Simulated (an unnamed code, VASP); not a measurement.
## Na2Pd in VASP and in the unnamed code

Contents of INCAR:

```
SYSTEM = Na2Pd
ALGO = Fast ; EDIFF = 1E-6
ENCUT = 520 ; GGA = PE
ISIF = 2 ; ISMEAR = 0
LASPH = .True. ; LCHARG = .True.
LELF = .True. ; LREAL = .False.
LVHAR = .True. ; LWAVE = .False.
NBANDS = 33 ; NELM = 100
PREC = Accurate ; SIGMA = 0.2
```

KPOINTS

```
k-points
0
Gamma
  8 4 4
  0 0 0
```

The input POSCAR:

```
Na2Pd
1.0
    3.1308389947      0.0000000000      0.0000000000
    0.0000000000      5.4227722092      0.0000000000
    0.0000000000      0.0000000000      7.9654484000
Na Pd
4 2
Direct
    0.0000000000      0.3333333333      0.2863860000
    0.5000000000      0.8333333333      0.2863860000
    0.5000000000      0.1666666667      0.7136140000
    1.0000000000      0.6666666667      0.7136140000
    0.0000000000      0.0000000000      0.0000000000
    0.5000000000      0.5000000000      0.0000000000
```

Input for the unnamed code:

```yaml
crystal:
  lattice:
    - [3.1308389947, 0.0, 0.0]
    - [0.0, 5.4227722092, 0.0]
    - [0.0, 0.0, 7.9654484]
  atoms:
    - { symbol: Na, position: [0.0, 0.3333333333, 0.286386] }
    - { symbol: Na, position: [0.5, 0.8333333333, 0.286386] }
    - { symbol: Na, position: [0.5, 0.1666666667, 0.713614] }
    - { symbol: Na, position: [1.0, 0.6666666667, 0.713614] }
    - { symbol: Pd, position: [0.0, 0.0, 0.0] }
    - { symbol: Pd, position: [0.5, 0.5, 0.0] }
basis:
  ecutwfc: 420
kpoints:
  mp_grid: { grid: [8, 4, 4] }
hamiltonian:
  xc: pbe
scf:
  occupations: { method: gaussian, width: 0.2 }
  lower_state_search: "off"
output:
  forces: true
  stress: true
  eigenvalues: true
```

Alike in both runs: task single point; functional PBE; k mesh 8 × 4 × 4; occupations gaussian, width 0.2 eV; no spin polarisation.

|  | VASP | unnamed code |
| --- | --- | --- |
| version | VASP 6.6.1 | unnamed code |
| potentials or method | VASP PAW PBE potentials, release 64 (Na_pv, Pd), cutoff 520 eV | scalar-relativistic, plane waves, PAW |
| valence electrons in the cell | 48 | 72 |

The unnamed code gave:

- gap on the k mesh at the Fermi level (eV): none
- pressure (GPa): 0.0
- traceless stress, the component that is largest in VASP (GPa): -0.24
- rms of the force components (eV/Å): 0.001

Q: Which values does VASP return?

A: gap on the k mesh at the Fermi level (eV): none; pressure (GPa): 0.1; traceless stress, the component that is largest in VASP (GPa): -0.22; rms of the force components (eV/Å): 0.003.

Atom by atom the forces differ by 0.002 eV/Å (rms over components). A gap of «none» marks a metal or a gap that the smearing closes. VASP's potentials hold 48 valence electrons a cell and the unnamed code's 72, so a difference there can come from the potentials and not from the codes.

Time and hardware:

- unnamed code: 12 s of wall time on 1 thread of an Arm Neoverse V1, started by `dft run input.yaml --threads 1 --pin off --max-ram 3072MiB --backend cpu --events-out ev --progress --plain --runs-dir out`.

Each run was timed once on a shared host, so it is rough. A time includes anything else that the run computed. The unnamed code was a development build.
